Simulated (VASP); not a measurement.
SiGe3:

```
Si Ge
1.0
     2.95373    0.00000    0.00000
     0.00000    2.95373    0.00000
     0.00000    0.00000    8.57042
Si Ge
1 3
Direct
  0.50000 0.50000 0.50000
  0.00000 0.00000 0.72100
  0.50000 0.50000 0.00000
  0.00000 0.00000 0.27900
```

| Item | Value |
| --- | --- |
| Program | VASP 6.6.1 |
| Task | relaxation of cell and atoms |
| Functional | PBE |
| Potentials or basis | VASP PAW PBE potentials, release 64 (Si, Ge_d) |
| Cutoff | 600 eV |
| k mesh | 16 × 16 × 6 |
| Occupations | gaussian, width 0.1 eV |
| Spin | no spin polarisation |

At the start: pressure -0.1 GPa; volume 18.69 Å³/atom.

How do energy, volume and symmetry change on relaxing?

Over 12 steps the energy falls by 6.5 meV/atom and the volume is 18.46 Å³/atom (-1.2 %); space group P4/mmm (No. 123, to 0.1 Å) before and after.

Step by step:
```tsv
step	energy change (eV)	largest force (eV/Å)	pressure (GPa)	volume (Å³)
1	0.0000	0.2400	-0.10	74.77
2	-0.0057	0.2161	-0.37	74.65
3	-0.0188	0.1378	-0.14	74.29
4	-0.0251	0.0493	0.30	73.56
5	-0.0261	0.0080	0.23	73.77
6	-0.0253	0.0092	-0.38	74.45
7	-0.0261	0.0023	-0.13	74.03
8	-0.0262	0.0036	-0.19	73.95
9	-0.0262	0.0058	-0.12	73.86
10	-0.0262	0.0091	0.48	73.81
11	-0.0262	0.0040	0.08	73.85
12	-0.0262	0.0030	0.07	73.85
```

Final structure:
```
Si Ge
1.0
     2.95863    0.00000    0.00000
     0.00000    2.95863    0.00000
     0.00000    0.00000    8.43706
Si Ge
1 3
Cartesian
  1.4793 1.4793 4.2185
  0.0000 0.0000 6.1779
  1.4793 1.4793 0.0000
  0.0000 0.0000 2.2592
```

Caveat: the highest band is partly filled, so the run has too few bands.

Run time: the PBE cell relaxation behind this (4 atoms in its input) took 74 min of wall time on one MPI rank of AMD EPYC 7R13. Launch command: `mpirun -np 1 vasp_std > vasp.out`. The host was shared, so the time is rough.
